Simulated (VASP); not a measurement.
Wanted: the native input for a VASP 6.6.1 run.

```
Task                   : relaxation of cell and atoms
Functional             : r2SCAN
Dispersion             : rVV10
Potentials or basis    : VASP PAW PBE potentials, release 64 (Ta_pv)
Cutoff                 : 550 eV
k mesh                 : 18 × 18 × 18
Occupations            : gaussian, width 0.1 eV
Spin                   : no spin polarisation
Dipole correction      : no
Further INCAR settings : ALGO = Normal; EDIFF = 1e-07; IBRION = 2; EDIFFG = -0.002; NSW = 100; ISIF = 3
```

The system is Ta.

```xyz
1
Lattice="-1.6400 1.6400 1.6400 1.6400 -1.6400 1.6400 1.6400 1.6400 -1.6400" Properties=species:S:1:pos:R:3 pbc="T T T"
Ta    0.0000    0.0000    0.0000
```

These files were run (other wordings do the same):

POSCAR

```
Ta
1.0
   -1.6400000000      1.6400000000      1.6400000000
    1.6400000000     -1.6400000000      1.6400000000
    1.6400000000      1.6400000000     -1.6400000000
Ta
1
Direct
    0.0000000000      0.0000000000      0.0000000000
```

INCAR.step1

```
PREC     = Accurate       # precision mode
ENCUT    = 550            # plane-wave cutoff, eV
ISMEAR   = 0              # smearing method
SIGMA    = 0.1            # smearing width, eV
LREAL    = F              # projectors in reciprocal space
LASPH    = T              # aspherical terms in the spheres
NELM     = 120            # most SCF steps
GGA      = PE             # functional
ALGO     = Normal         # electronic algorithm
EDIFF    = 1E-5           # SCF threshold, eV
LWAVE    = T              # write WAVECAR
LCHARG   = F              # write CHGCAR
GGA_COMPAT= F            
IBRION   = 2              # ionic algorithm
ISIF     = 3              # what is computed and relaxed
EDIFFG   = -0.005         # ionic threshold
NELMIN   = 4            
NSW      = 100            # ionic steps
```

INCAR.step2

```
PREC     = Accurate       # precision mode
ENCUT    = 550            # plane-wave cutoff, eV
EDIFF    = 1E-7           # SCF threshold, eV
ISMEAR   = 0              # smearing method
SIGMA    = 0.1            # smearing width, eV
LREAL    = F              # projectors in reciprocal space
LASPH    = T              # aspherical terms in the spheres
NELM     = 120            # most SCF steps
ALGO     = Normal         # electronic algorithm
ISIF     = 3              # what is computed and relaxed
LWAVE    = F              # write WAVECAR
LCHARG   = F              # write CHGCAR
METAGGA  = R2SCAN         # meta-GGA
LMIXTAU  = T            
LUSE_VDW = T            
IVDW_NL  = 2            
BPARAM   = 11.95        
CPARAM   = 0.0093       
IBRION   = 2              # ionic algorithm
NSW      = 100            # ionic steps
EDIFFG   = -0.002         # ionic threshold
ISTART   = 1            
GGA_COMPAT= F            
NELMIN   = 4
```

KPOINTS

```
regular mesh
0
Gamma
  18 18 18
```

Potentials or basis: VASP PAW PBE potentials, release 64 (Ta_pv).

Run with:

```sh
$ cat potpaw_PBE.64/Ta_pv/POTCAR > POTCAR
$ cp INCAR.step1 INCAR
$ mpirun -np 1 vasp_std > vasp.out
$ cp INCAR.step2 INCAR
$ mpirun -np 1 vasp_std > vasp.out
```

Results of the run:

```json
{
 "Relaxed volume": "18.00 Å³/atom",
 "Relaxed cell": "a = 2.859 Å, b = 2.859 Å, c = 2.859 Å, α = 109.47°, β = 109.47°, γ = 109.47°",
 "Space group after relaxing (to 0.1 Å)": "Im-3m (No. 229)",
 "Energy gained by relaxing": "4.6 meV/atom",
 "Ionic steps": "15",
 "Pressure after relaxing": "0.0 GPa",
 "Band gap on the k mesh": "zero (an odd number of electrons rules out a gap without spin polarisation)"
}
```

Caveat: the PAW data sets were made with another functional, which shifts forces and pressure a little; spin-orbit coupling is left out, which moves the levels of the heavy elements.

Wall time 26 min on 1 thread of Intel Xeon 8259CL (shared host), peak memory 0.26 GiB.
